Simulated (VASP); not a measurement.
# NdGe2Os2 (P1) in VASP: single point with PBE

Aim: the single point of NdGe2Os2 with PBE.

Program: VASP 6.6.1. These are calculated values, not measurements. Logs are shortened: lines on timing, memory, paths and dates and some standing lists are left out, and cuts for length are marked.

## (1) The cell of the first run

The typed cell holds 5 atoms: a = 4.256 Å, b = 4.359 Å, c = 6.012 Å, α = 69.09°, β = 69.49°, γ = 91.06°.

## (2) Single point, PBE

Input file INCAR:

```
SYSTEM = NdGe2Os2
PREC = Accurate
ENCUT = 600
EDIFF = 1E-6
ISMEAR = -1
SIGMA = 0.1
LREAL = .False.
LASPH = .True.
NELM = 200
ALGO = Normal
ISIF = 2
LWAVE = .False.
LCHARG = .True.
GGA = PE
LELF = .True.
LVHAR = .True.
NBANDS = 37
GGA_COMPAT = .False.
LMAXMIX = 6
```

Input file KPOINTS:

```
Automatic mesh
0
Gamma
  5 5 4
  0.5 0 0
```

Input file POSCAR:

```
NdGe2Os2
1.0
   -0.0399490000      4.2558670000     -0.0080120000
    4.3587950000     -0.0399490000     -0.0022150000
    2.1620500000      2.1174640000     -5.1946350000
Ge Os Nd
2 2 1
Direct
    0.3713930000      0.3820030000      0.2444790000
    0.6220580000      0.6223460000      0.7664170000
    0.7340490000      0.2289070000      0.5045900000
    0.2523790000      0.7763290000      0.4891790000
    0.9759630000      0.9784020000      0.0307120000
```

Potentials or basis: VASP PAW PBE potentials, release 64 (Ge_d, Os, Nd).

Command:

```bash
> cat potpaw_PBE.64/Ge_d/POTCAR potpaw_PBE.64/Os/POTCAR potpaw_PBE.64/Nd/POTCAR > POTCAR
> mpirun -np 1 vasp_std > vasp.out
```

OUTCAR:

```text
SYSTEM = NdGe2Os2
   PREC = Accurate
   ENCUT = 600
   EDIFF = 1E-6
   ISMEAR = -1
   LREAL = .False.
   LASPH = .True.
   NELM = 200
   ISIF = 2
   GGA = PE

 ion  position               nearest neighbor table
   1  0.371  0.382  0.244-   4 2.46   2 2.48   3 2.50   3 2.54   4 2.59   5 3.17
   2  0.622  0.622  0.766-   3 2.48   1 2.48   4 2.53   4 2.60   3 2.66
   3  0.734  0.229  0.505-   2 2.48   1 2.50   1 2.54   2 2.66   4 2.87   4 2.99   4 3.17   4 3.17
                             5 3.25   5 3.32   5 3.44
   4  0.252  0.776  0.489-   1 2.46   2 2.53   1 2.59   2 2.60   3 2.87   3 2.99   3 3.17   3 3.17
                             5 3.17   5 3.21
   5  0.976  0.978  0.031-   4 3.17   1 3.17   4 3.21   3 3.25   3 3.32   3 3.44

  LATTYP: Found a triclinic cell.
 ALAT       =     4.3589786282
 B/A-ratio  =     1.3845989000
 C/A-ratio  =     1.3848810053
 COS(alpha) =     0.0092996900
 COS(beta)  =     0.3667232651
 COS(gamma) =     0.7091502017

  Lattice vectors:

 A1 = (   4.3587950000,  -0.0399490000,  -0.0022150000)
 A2 = (   4.3188460000,   4.2159180000,  -0.0102270000)
 A3 = (   2.1967450000,  -2.1574130000,   5.1924200000)

Analysis of symmetry for initial positions (statically):
=====================================================================
 Subroutine PRICEL returns:
 Original cell was already a primitive cell.

 Routine SETGRP: Setting up the symmetry group for a
 triclinic supercell.

 Subroutine GETGRP returns: Found  1 space group operations
 (whereof  1 operations were pure point group operations)
 out of a pool of  2 trial point group operations.

The static configuration has the point symmetry C_1 .

Analysis of symmetry for dynamics (positions and initial velocities):
=====================================================================
 Subroutine PRICEL returns:
 Original cell was already a primitive cell.

 Routine SETGRP: Setting up the symmetry group for a
 triclinic supercell.

 Subroutine GETGRP returns: Found  1 space group operations
 (whereof  1 operations were pure point group operations)
 out of a pool of  2 trial point group operations.

The dynamic configuration has the point symmetry C_1 .

 Subroutine INISYM returns: Found  1 space group operations
 (whereof  1 operations are pure point group operations),
 and found     1 'primitive' translations

----------------------------------------------------------------------------------------

                                     Primitive cell

  volume of cell :      96.2593

  direct lattice vectors                    reciprocal lattice vectors
    -0.039949000  4.255867000 -0.008012000     0.002204572  0.235172638  0.096779849
     4.358795000 -0.039949000 -0.002215000     0.229491635  0.002335803  0.096468446
     2.162050000  2.117464000 -5.194635000    -0.000101256 -0.000363717 -0.192696711

  length of vectors
     4.256062034  4.358978628  6.011850528     0.254317457  0.248953866  0.192697081

  position of ions in fractional coordinates (direct lattice)
     0.371393000  0.382003000  0.244479000
     0.622058000  0.622346000  0.766417000
     0.734049000  0.228907000  0.504590000
     0.252379000  0.776329000  0.489179000
     0.975963000  0.978402000  0.030712000

  ion indices of the primitive-cell ions
   primitive index   ion index
                 1           1
                 2           2
                 3           3
                 4           4
                 5           5

----------------------------------------------------------------------------------------

 KPOINTS: Automatic mesh

Automatic generation of k-mesh.
 Grid dimensions read from file:
 generate k-points for:    5    5    4

 Generating k-lattice:

  Cartesian coordinates                     Fractional coordinates (reciprocal lattice)
     0.000440914  0.047034528  0.019355970     0.200000000  0.000000000  0.000000000
     0.045898327  0.000467161  0.019293689    -0.000000000  0.200000000  0.000000000
    -0.000025314 -0.000090929 -0.048174178     0.000000000  0.000000000  0.250000000

  Length of vectors
     0.050863491  0.049790773  0.048174270

  Shift w.r.t. Gamma in fractional coordinates (k-lattice)
     0.500000000  0.000000000  0.000000000

 Subroutine IBZKPT returns following result:
 ===========================================

 Found     51 irreducible k-points:

 Following reciprocal coordinates:
            Coordinates               Weight
  0.100000  0.000000  0.000000      2.000000
  0.300000  0.000000  0.000000      2.000000
  0.500000 -0.000000  0.000000      1.000000
  0.100000  0.200000  0.000000      2.000000
  0.300000  0.200000  0.000000      2.000000
  0.500000  0.200000  0.000000      2.000000
[... 16 lines left out ...]
 -0.100000  0.200000  0.250000      2.000000
  0.100000  0.400000  0.250000      2.000000
 [... further k-points ...]
   k-points           NKPTS =     51   k-points in BZ     NKDIM =     51   number of bands    NBANDS=     37
   number of dos      NEDOS =    301   number of ions     NIONS =      5
   total plane-waves  NPLWV =  62208
   dimension x,y,z NGX =    36 NGY =   36 NGZ =   48
   dimension x,y,z NGXF=    72 NGYF=   72 NGZF=   96
   ions per type =               2   2   1
   NGX,Y,Z   is equivalent  to a cutoff of  14.06, 13.73, 13.27 a.u.
   NGXF,Y,Z  is equivalent  to a cutoff of  28.12, 27.46, 26.55 a.u.
 SYSTEM =  NdGe2Os2
   PREC   = accura    normal or accurate (medium, high low for compatibility)
   ISTART =      0    job   : 0-new  1-cont  2-samecut
   ICHARG =      2    charge: 1-file 2-atom 10-const
   ISPIN  =      1    spin polarized calculation?
   LNONCOLLINEAR =      F non collinear calculations
   LSORBIT =      F    spin-orbit coupling
   LASPH  =      T    aspherical Exc in radial PAW
   ENCUT  =  600.0 eV  44.10 Ry    6.64 a.u.   8.50  8.71 12.01*2*pi/ulx,y,z
   NELM   =    200;   NELMIN=  2; NELMDL= -5     # of ELM steps
   EDIFF  = 0.1E-05   stopping-criterion for ELM
   LREAL  =      F    real-space projection
   EDIFFG = 0.1E-04   stopping-criterion for IOM
   NSW    =      0    number of steps for IOM
   IBRION =     -1    ionic relax: 0-MD 1-quasi-New 2-CG
   NFREE  =      0    steps in history (QN), initial steepest desc. (CG)
   ISIF   =      2    stress and relaxation
   ISYM   =      2    0-nonsym 1-usesym 2-fastsym
   POTIM  = 0.5000    time-step for ionic-motion
   TEBEG  =    0.0;   TEEND  =   0.0 temperature during run
   PSTRESS=    0.0 pullay stress
   NELECT =      58.0000    total number of electrons
   NUPDOWN=      -1.0000    fix difference up-down
   EMIN   =  10.00;   EMAX   =-10.00  energy-range for DOS
   EFERMI =   0.00;   METHOD = LEGACY
   ISMEAR =    -1;   SIGMA  =   0.10  broadening in eV -4-tet -1-fermi 0-gaus
   EFERMI_NEDOS =   21; number of points for ismear=-14 and -15
   IALGO  =     38    algorithm
   IMIX   =      4    mixing-type and parameters
     AMIX     =   0.40;   BMIX     =  1.00
     AMIX_MAG =   1.60;   BMIX_MAG =  1.00
  volume/ion in A,a.u.               =      19.25       129.92
  Fermi-wavevector in a.u.,A,eV,Ry     =   1.382727  2.612976 26.013454  1.911935
  Thomas-Fermi vector in A             =   2.507392
   LORBIT       =      0    0 simple, 1 ext, 2 COOP (PROOUT), +10 PAW based schemes
   GGA     = PE    functional components
   LHFCALC =     F    Hartree Fock is set to
   AEXX    =    0.0000 exact exchange contribution
   IVDW    =     0    specifies the selected vdW correction
   LEPSILON=     F    determine dielectric tensor
   LRPA    =     F    only Hartree local field effects (RPA)
 non-spin polarized calculation
  energy-cutoff  :      600.00
  volume of cell :       96.26
 maximum number of plane-waves:      3232
 NGX is ok and might be reduce to    36
   NGX = 17   NGY = 17   NGZ = 25

 number of electron      57.9999999 magnetization

 Free energy of the ion-electron system (eV)
  ---------------------------------------------------
  ext. energy  EPLUGINS =         0.00000000
  ---------------------------------------------------
  free energy    TOTEN  =       -38.12422611 eV

  energy without entropy =      -37.53738611  energy(sigma->0) =      -37.83080611

 E-fermi :   6.5840     XC(G=0): -11.8310

 val. band max:        6.5835923732   @ k =  -0.3000  -0.0000   0.2500
 cond. band min:       6.5841157828   @ k =  -0.1000  -0.0000   0.2500
 fundamental gap:      0.0005234095
 Fermi energy:         6.5839996441

 k-point     1 :       0.1000    0.0000    0.0000
  band No.  band energies     occupation
      1     -30.2755      2.00000
      2     -17.7716      2.00000
      3     -17.7031      2.00000
      4     -17.6975      2.00000
      5     -17.6344      2.00000
      6     -17.6205      2.00000
[... 29 lines left out ...]
     36       7.1553      0.00659
     37       8.3380      0.00000

 k-point     2 :       0.3000    0.0000    0.0000
  band No.  band energies     occupation
      1     -30.2711      2.00000
      2     -17.7713      2.00000
      3     -17.7051      2.00000
      4     -17.6973      2.00000
      5     -17.6343      2.00000
      6     -17.6209      2.00000
[... 29 lines left out ...]
     36       7.5964      0.00008
     37       7.9167      0.00000

 k-point     3 :       0.5000   -0.0000    0.0000
  band No.  band energies     occupation
      1     -30.2684      2.00000
      2     -17.7712      2.00000
      3     -17.7061      2.00000
      4     -17.6972      2.00000
      5     -17.6343      2.00000
      6     -17.6210      2.00000
[... 29 lines left out ...]
     36       7.5174      0.00018
     37       8.9812      0.00000
[... 761 lines left out ...]
 k-point    23 :      -0.1000    0.2000    0.2500
  band No.  band energies     occupation
      1     -30.2733      2.00000
      2     -17.7717      2.00000
      3     -17.7035      2.00000
      4     -17.6991      2.00000
      5     -17.6346      2.00000
      6     -17.6203      2.00000
[... 29 lines left out ...]
     36       7.7848      0.00001
     37       8.3693      0.00000

 k-point    24 :       0.1000    0.4000    0.2500
  band No.  band energies     occupation
      1     -30.2703      2.00000
      2     -17.7716      2.00000
      3     -17.7035      2.00000
      4     -17.7006      2.00000
      5     -17.6341      2.00000
      6     -17.6211      2.00000
[... 29 lines left out ...]
     36       7.3247      0.00121
     37       7.8080      0.00001

 [... further k-points ...]

------------------------ aborting loop because EDIFF is reached ----------------------------------------

  FORCE on cell =-STRESS in cart. coord.  units (eV):
  Direction    XX          YY          ZZ          XY          YZ          ZX
  --------------------------------------------------------------------------------------
  -------------------------------------------------------------------------------------
  Total       -5.6962160     -4.9500891     -3.8167549      0.7636367      0.0848309      1.8235722
  in kB      -94.8100131    -82.3911891    -63.5275386     12.7102640      1.4119586     30.3522380
  external PRESSURE =     -80.2429136 kB  Pullay stress =       0.0000000 kB

 VOLUME and BASIS-vectors are now :
 -----------------------------------------------------------------------------
  energy-cutoff  :      600.00
  volume of cell :       96.26
      direct lattice vectors                 reciprocal lattice vectors
    -0.039949000  4.255867000 -0.008012000     0.002204572  0.235172638  0.096779849
     4.358795000 -0.039949000 -0.002215000     0.229491635  0.002335803  0.096468446
     2.162050000  2.117464000 -5.194635000    -0.000101256 -0.000363717 -0.192696711

 POSITION                                       TOTAL-FORCE (eV/Angst)
 -----------------------------------------------------------------------------------
      2.17881      2.08301     -1.27380         0.557395     -0.259349     -1.161776
      4.34486      4.24539     -3.98762        -0.797245     -0.317992      1.589941
      2.05938      4.18332     -2.62755         0.929050      0.316871     -0.196846
      4.43141      2.07890     -2.54485        -0.880671      0.126470     -0.476963
      4.29207      4.17951     -0.16952         0.191471      0.134001      0.245643
 -----------------------------------------------------------------------------------
    total drift:                               -0.000505      0.000066     -0.000381

  FREE ENERGIE OF THE ION-ELECTRON SYSTEM (eV)
  ---------------------------------------------------
  free  energy   TOTEN  =       -38.1242261094 eV

  energy  without entropy=      -37.5373861114  energy(sigma->0) =      -37.83080611
```

It took 27 min on 1 thread of Intel Xeon 8259CL, shared host; peak memory 0.42 GiB.

What came out:

```yaml
Free_energy: -38.1242 eV
Pressure: -8.0 GPa
Largest_force: 1.807 eV/Å
Band_gap_on_the_k_mesh: zero (bands 29 and 30 overlap by 0.17 eV)
```

Forces in eV/Å, atoms in the order of the input:
```
Ge   0.557 -0.259 -1.162
Ge  -0.797 -0.318  1.590
Os   0.929  0.317 -0.197
Os  -0.881  0.126 -0.477
Nd   0.191  0.134  0.246
```

Stress tensor (GPa, compression positive):
```
-9.48  1.27  3.04
 1.27 -8.24  0.14
 3.04  0.14 -6.35
```

Levels at points of the mesh, in eV from the Fermi level:
| k point | band 25 | band 26 | band 27 | band 28 | band 29 | band 30 | band 31 | band 32 | band 33 | band 34 |
| --- | --- | --- | --- | --- | --- | --- | --- | --- | --- | --- |
| (0.50, 0.00, 0.00) | -1.40 | -1.29 | -1.07 | -0.48 | -0.02 | 0.11 | 0.18 | 0.19 | 0.26 | 0.30 |
| (0.50, 0.00, 0.50) | -1.51 | -1.26 | -1.08 | -0.43 | -0.02 | 0.12 | 0.19 | 0.19 | 0.27 | 0.31 |

Caveat: the cell stands under tension; spin-orbit coupling is left out, which moves the levels of the heavy elements; semilocal functionals describe open f shells poorly, which spoils levels, moments and volumes; forces of over 1 eV/Å act on the atoms, so gaps and moduli don't describe the material at rest. Spin polarisation is off, so any magnetic state and its effect on volume and gap are missing.
